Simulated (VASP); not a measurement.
# AlCo (Pm-3m) in VASP: single point with LDA

Aim: the single point of AlCo with LDA.

Everything below comes from runs of VASP 6.6.1. Logs are shortened: lines on timing, memory, paths and dates and some standing lists are left out, and cuts for length are marked.

## Step 1: The cell of the first run

The structure is cubic, space group Pm-3m (No. 221). The conventional cell has a = 2.819 Å, b = 2.819 Å, c = 2.819 Å, α = 90.00°, β = 90.00°, γ = 90.00°. Al (site symmetry m-3m) has 8 Co at 2.44 Å and 6 Al at 2.82 Å within 3.2 Å. Co (site symmetry m-3m) has 8 Al at 2.44 Å and 6 Co at 2.82 Å within 3.2 Å.

## Step 2: Single point, LDA

Contents of INCAR:

```
SYSTEM = AlCo
ALGO = Normal ; EDIFF = 1E-6
ENCUT = 600 ; GGA_COMPAT = .False.
ISIF = 2 ; ISMEAR = -1
LASPH = .True. ; LCHARG = .True.
LELF = .True. ; LREAL = .False.
LVHAR = .True. ; LWAVE = .False.
NBANDS = 13 ; NELM = 120
PREC = Accurate ; SIGMA = 0.0272
```

Contents of KPOINTS:

```
k-points
0
Gamma
  10 10 10
  0 0 0
```

Contents of POSCAR:

```
AlCo
1.0
    2.8194032100      0.0000000000      0.0000000000
    0.0000000000      2.8194032100      0.0000000000
    0.0000000000      0.0000000000      2.8194032100
Al Co
1 1
Direct
    0.0000000000      0.0000000000      0.0000000000
    0.5000000000      0.5000000000      0.5000000000
```

Potentials or basis: VASP PAW LDA potentials, release 64 (Al, Co).

Started as:

```bash
cat potpaw_LDA.64/Al/POTCAR potpaw_LDA.64/Co/POTCAR > POTCAR
mpirun -np 1 vasp_std > vasp.out
```

OUTCAR:

```text
SYSTEM = AlCo
   EDIFF = 1E-6
   ENCUT = 600
   ISIF = 2
   ISMEAR = -1
   LASPH = .True.
   LREAL = .False.
   NELM = 120
   PREC = Accurate

 ion  position               nearest neighbor table
   1  0.000  0.000  0.000-   2 2.44   2 2.44   2 2.44   2 2.44   2 2.44   2 2.44   2 2.44   2 2.44

   2  0.500  0.500  0.500-   1 2.44   1 2.44   1 2.44   1 2.44   1 2.44   1 2.44   1 2.44   1 2.44

  LATTYP: Found a simple cubic cell.
 ALAT       =     2.8194032100

  Lattice vectors:

 A1 = (   2.8194032100,   0.0000000000,   0.0000000000)
 A2 = (   0.0000000000,   2.8194032100,   0.0000000000)
 A3 = (   0.0000000000,   0.0000000000,   2.8194032100)

Analysis of symmetry for initial positions (statically):
=====================================================================
 Subroutine PRICEL returns:
 Original cell was already a primitive cell.

 Routine SETGRP: Setting up the symmetry group for a
 simple cubic supercell.

 Subroutine GETGRP returns: Found 48 space group operations
 (whereof 48 operations were pure point group operations)
 out of a pool of 48 trial point group operations.

The static configuration has the point symmetry O_h .

Analysis of symmetry for dynamics (positions and initial velocities):
=====================================================================
 Subroutine PRICEL returns:
 Original cell was already a primitive cell.

 Routine SETGRP: Setting up the symmetry group for a
 simple cubic supercell.

 Subroutine GETGRP returns: Found 48 space group operations
 (whereof 48 operations were pure point group operations)
 out of a pool of 48 trial point group operations.

The dynamic configuration has the point symmetry O_h .

 Subroutine INISYM returns: Found 48 space group operations
 (whereof 48 operations are pure point group operations),
 and found     1 'primitive' translations

----------------------------------------------------------------------------------------

                                     Primitive cell

  volume of cell :      22.4115

  direct lattice vectors                    reciprocal lattice vectors
     2.819403210  0.000000000  0.000000000     0.354684990  0.000000000  0.000000000
     0.000000000  2.819403210  0.000000000     0.000000000  0.354684990  0.000000000
     0.000000000  0.000000000  2.819403210     0.000000000  0.000000000  0.354684990

  length of vectors
     2.819403210  2.819403210  2.819403210     0.354684990  0.354684990  0.354684990

  position of ions in fractional coordinates (direct lattice)
     0.000000000  0.000000000  0.000000000
     0.500000000  0.500000000  0.500000000

  ion indices of the primitive-cell ions
   primitive index   ion index
                 1           1
                 2           2

----------------------------------------------------------------------------------------

 KPOINTS: k-points

Automatic generation of k-mesh.
 Grid dimensions read from file:
 generate k-points for:   10   10   10

 Generating k-lattice:

  Cartesian coordinates                     Fractional coordinates (reciprocal lattice)
     0.035468499  0.000000000  0.000000000     0.100000000  0.000000000  0.000000000
     0.000000000  0.035468499  0.000000000     0.000000000  0.100000000  0.000000000
     0.000000000  0.000000000  0.035468499     0.000000000  0.000000000  0.100000000

  Length of vectors
     0.035468499  0.035468499  0.035468499

  Shift w.r.t. Gamma in fractional coordinates (k-lattice)
     0.000000000  0.000000000  0.000000000

 Subroutine IBZKPT returns following result:
 ===========================================

 Found     56 irreducible k-points:

 Following reciprocal coordinates:
            Coordinates               Weight
  0.000000  0.000000  0.000000      1.000000
  0.100000  0.000000  0.000000      6.000000
  0.200000  0.000000  0.000000      6.000000
  0.300000  0.000000  0.000000      6.000000
  0.400000  0.000000  0.000000      6.000000
  0.500000  0.000000  0.000000      3.000000
[... 16 lines left out ...]
  0.200000  0.100000  0.100000     24.000000
  0.300000  0.100000  0.100000     24.000000
 [... further k-points ...]
   k-points           NKPTS =     56   k-points in BZ     NKDIM =     56   number of bands    NBANDS=     13
   number of dos      NEDOS =    301   number of ions     NIONS =      2
   total plane-waves  NPLWV =  13824
   dimension x,y,z NGX =    24 NGY =   24 NGZ =   24
   dimension x,y,z NGXF=    48 NGYF=   48 NGZF=   48
   ions per type =               1   1
   NGX,Y,Z   is equivalent  to a cutoff of  14.15, 14.15, 14.15 a.u.
   NGXF,Y,Z  is equivalent  to a cutoff of  28.30, 28.30, 28.30 a.u.
 SYSTEM =  AlCo
   PREC   = accura    normal or accurate (medium, high low for compatibility)
   ISTART =      0    job   : 0-new  1-cont  2-samecut
   ICHARG =      2    charge: 1-file 2-atom 10-const
   ISPIN  =      1    spin polarized calculation?
   LNONCOLLINEAR =      F non collinear calculations
   LSORBIT =      F    spin-orbit coupling
   LASPH  =      T    aspherical Exc in radial PAW
   ENCUT  =  600.0 eV  44.10 Ry    6.64 a.u.   5.63  5.63  5.63*2*pi/ulx,y,z
   NELM   =    120;   NELMIN=  2; NELMDL= -5     # of ELM steps
   EDIFF  = 0.1E-05   stopping-criterion for ELM
   LREAL  =      F    real-space projection
   EDIFFG = 0.1E-04   stopping-criterion for IOM
   NSW    =      0    number of steps for IOM
   IBRION =     -1    ionic relax: 0-MD 1-quasi-New 2-CG
   NFREE  =      0    steps in history (QN), initial steepest desc. (CG)
   ISIF   =      2    stress and relaxation
   ISYM   =      2    0-nonsym 1-usesym 2-fastsym
   POTIM  = 0.5000    time-step for ionic-motion
   TEBEG  =    0.0;   TEEND  =   0.0 temperature during run
   PSTRESS=    0.0 pullay stress
   NELECT =      12.0000    total number of electrons
   NUPDOWN=      -1.0000    fix difference up-down
   EMIN   =  10.00;   EMAX   =-10.00  energy-range for DOS
   EFERMI =   0.00;   METHOD = LEGACY
   ISMEAR =    -1;   SIGMA  =   0.03  broadening in eV -4-tet -1-fermi 0-gaus
   EFERMI_NEDOS =   21; number of points for ismear=-14 and -15
   IALGO  =     38    algorithm
   IMIX   =      4    mixing-type and parameters
     AMIX     =   0.40;   BMIX     =  1.00
     AMIX_MAG =   1.60;   BMIX_MAG =  1.00
  volume/ion in A,a.u.               =      11.21        75.62
  Fermi-wavevector in a.u.,A,eV,Ry     =   1.329366  2.512138 24.044423  1.767215
  Thomas-Fermi vector in A             =   2.458534
   LORBIT       =      0    0 simple, 1 ext, 2 COOP (PROOUT), +10 PAW based schemes
   GGA     = CA    functional components
   LHFCALC =     F    Hartree Fock is set to
   AEXX    =    0.0000 exact exchange contribution
   IVDW    =     0    specifies the selected vdW correction
   LEPSILON=     F    determine dielectric tensor
   LRPA    =     F    only Hartree local field effects (RPA)
 non-spin polarized calculation
  energy-cutoff  :      600.00
  volume of cell :       22.41
 maximum number of plane-waves:       768
 NGX is ok and might be reduce to    24
   NGX = 11   NGY = 11   NGZ = 11

 number of electron      11.9999996 magnetization

 Free energy of the ion-electron system (eV)
  ---------------------------------------------------
  ext. energy  EPLUGINS =         0.00000000
  ---------------------------------------------------
  free energy    TOTEN  =       -13.70229480 eV

  energy without entropy =      -13.70100099  energy(sigma->0) =      -13.70164790

 E-fermi :  10.7114     XC(G=0): -12.6709

 val. band max:       10.6760023995   @ k =   0.4000   0.4000   0.4000
 cond. band min:      10.7706225252   @ k =   0.5000   0.3000   0.0000
 fundamental gap:      0.0946201257
 Fermi energy:        10.7114172844

 k-point     1 :       0.0000    0.0000    0.0000
  band No.  band energies     occupation
      1      -0.4924      2.00000
      2       7.5941      2.00000
      3       7.5941      2.00000
      4       9.8810      2.00000
      5       9.8810      2.00000
      6       9.8810      2.00000
      7      16.8419      0.00000
      8      16.8419      0.00000
      9      16.8419      0.00000
     10      19.6911      0.00000
     11      19.6911      0.00000
     12      26.3550      0.00000
     13      32.6328      0.00000

 k-point     2 :       0.1000    0.0000    0.0000
  band No.  band energies     occupation
      1      -0.2988      2.00000
      2       7.5770      2.00000
      3       7.6477      2.00000
      4       9.7763      2.00000
      5       9.7763      2.00000
      6       9.8923      2.00000
      7      15.3048      0.00000
      8      17.1104      0.00000
      9      17.1104      0.00000
     10      19.6598      0.00000
     11      21.0847      0.00000
     12      26.9752      0.00000
     13      30.8900      0.00000

 k-point     3 :       0.2000    0.0000    0.0000
  band No.  band energies     occupation
      1       0.2750      2.00000
      2       7.4163      2.00000
      3       7.7918      2.00000
      4       9.5234      2.00000
      5       9.5234      2.00000
      6       9.9220      2.00000
      7      13.1837      0.00000
      8      17.8581      0.00000
      9      17.8581      0.00000
     10      19.5697      0.00000
     11      22.7617      0.00000
     12      28.4402      0.00000
     13      28.4402      0.00000
[... 305 lines left out ...]
 k-point    23 :       0.2000    0.1000    0.1000
  band No.  band energies     occupation
      1       0.6496      2.00000
      2       7.5512      2.00000
      3       7.8076      2.00000
      4       9.3840      2.00000
      5       9.4156      2.00000
      6       9.7201      2.00000
      7      13.5125      0.00000
      8      16.0694      0.00000
      9      16.9095      0.00000
     10      21.8577      0.00000
     11      23.9552      0.00000
     12      26.7763      0.00000
     13      27.0655      0.00000

 k-point    24 :       0.3000    0.1000    0.1000
  band No.  band energies     occupation
      1       1.5656      2.00000
      2       6.9702      2.00000
      3       8.0056      2.00000
      4       9.0956      2.00000
      5       9.1968      2.00000
      6       9.7640      2.00000
      7      11.9171      0.00000
      8      16.8954      0.00000
      9      17.8761      0.00000
     10      21.5734      0.00000
     11      24.6312      0.00000
     12      25.2202      0.00000
     13      25.7197      0.00000

 [... further k-points ...]

------------------------ aborting loop because EDIFF is reached ----------------------------------------

  FORCE on cell =-STRESS in cart. coord.  units (eV):
  Direction    XX          YY          ZZ          XY          YZ          ZX
  --------------------------------------------------------------------------------------
  -------------------------------------------------------------------------------------
  Total       -0.7291778     -0.7291778     -0.7291778      0.0000000     -0.0000000      0.0000000
  in kB      -52.1281682    -52.1281682    -52.1281682      0.0000000     -0.0000000      0.0000000
  external PRESSURE =     -52.1281682 kB  Pullay stress =       0.0000000 kB

 VOLUME and BASIS-vectors are now :
 -----------------------------------------------------------------------------
  energy-cutoff  :      600.00
  volume of cell :       22.41
      direct lattice vectors                 reciprocal lattice vectors
     2.819403210  0.000000000  0.000000000     0.354684990  0.000000000  0.000000000
     0.000000000  2.819403210  0.000000000     0.000000000  0.354684990  0.000000000
     0.000000000  0.000000000  2.819403210     0.000000000  0.000000000  0.354684990

 POSITION                                       TOTAL-FORCE (eV/Angst)
 -----------------------------------------------------------------------------------
      0.00000      0.00000      0.00000         0.000000      0.000000      0.000000
      1.40970      1.40970      1.40970         0.000000      0.000000      0.000000
 -----------------------------------------------------------------------------------
    total drift:                                0.000000     -0.000000     -0.000000

  FREE ENERGIE OF THE ION-ELECTRON SYSTEM (eV)
  ---------------------------------------------------
  free  energy   TOTEN  =       -13.7022948030 eV

  energy  without entropy=      -13.7010009936  energy(sigma->0) =      -13.70164790
```

Run time: 14 s. Hardware: 1 thread of Intel Xeon Platinum 8259CL at 2.50GHz (Skylake/Cascade Lake), shared host; peak memory 0.14 GiB.

Results:

| Quantity | Value |
| --- | --- |
| Free energy | -13.7023 eV |
| Pressure | -5.2 GPa |
| Band gap on the k mesh | zero (bands 6 and 7 overlap by 2.73 eV) |

Caveat: the cell stands under tension; the run has no spin polarisation.

The gap in the log of VASP goes by the Fermi energy; the results here count the filled bands.